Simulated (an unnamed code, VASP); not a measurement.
**Si in VASP and in the unnamed code**

The input INCAR:

```
PREC = Accurate
ENCUT = 500
EDIFF = 1E-6
ISMEAR = -1
SIGMA = 1.0
LREAL = False
LASPH = True
NELM = 120
ALGO = Normal
ISIF = 2
LWAVE = False
LCHARG = False
NBANDS = 11
GGA_COMPAT = False
```

File KPOINTS:

```
Automatic mesh
0
Gamma
  10 10 10
```

File POSCAR:

```
Si
1.0
    0.0000000000      2.7016643793      2.7016643793
    2.7016643793      0.0000000000      2.7016643793
    2.7016643793      2.7016643793      0.0000000000
Si
2
Direct
    0.5000000000      0.5000000000      0.5000000000
    0.7500000000      0.7500000000      0.7500000000
```

Input for the unnamed code:

```yaml
crystal:
  lattice:
    - [0.0, 2.7016643793, 2.7016643793]
    - [2.7016643793, 0.0, 2.7016643793]
    - [2.7016643793, 2.7016643793, 0.0]
  atoms:
    - { symbol: Si, position: [0.5, 0.5, 0.5] }
    - { symbol: Si, position: [0.75, 0.75, 0.75] }
hamiltonian:
  xc: lda
  pseudopotentials:
    kind: paw
    paw:
      Si: "pseudopotentials/Si.paw"
basis:
  ecutwfc: 420
  fft_grid_basis: typed
kpoints:
  mp_grid: { grid: [10, 10, 10], shift: [0, 0, 0] }
magnetization:
  spin_polarized: false
scf:
  occupations: { method: fermi_dirac, width: 1.0 }
  lower_state_search: "off"
output:
  stress: true
```

Alike in both runs: task single point; functional LDA; k mesh 10 × 10 × 10; occupations fermi-dirac, width 1 eV; no spin polarisation.

|  | VASP | unnamed code |
| --- | --- | --- |
| version | VASP 6.6.1 | unnamed code |
| potentials or method | VASP PAW LDA potentials, release 64 (Si), cutoff 500 eV | plane waves (420 eV) with PAW, scalar-relativistic |
| valence electrons in the cell | 8 | 8 |

```csv
,VASP,unnamed code,unnamed code less VASP
pressure (GPa),2.5,2.5,-0.01
```

LDA's correlation is that of Perdew and Zunger in VASP and of Perdew and Wang (1992) in the unnamed code.

Time and hardware:

- unnamed code: 0.79 s of wall time on 2 threads of an Arm Neoverse V1, started by `dft run input.yaml --threads 2 --pin off --max-ram 5120MiB --backend cpu --events-out ev --progress --plain --runs-dir out`.

Each run was timed once on a host shared with other jobs, which can slow it. A run may also have computed things that aren't shown. The unnamed code was a development build. These times show the scale of the cost.
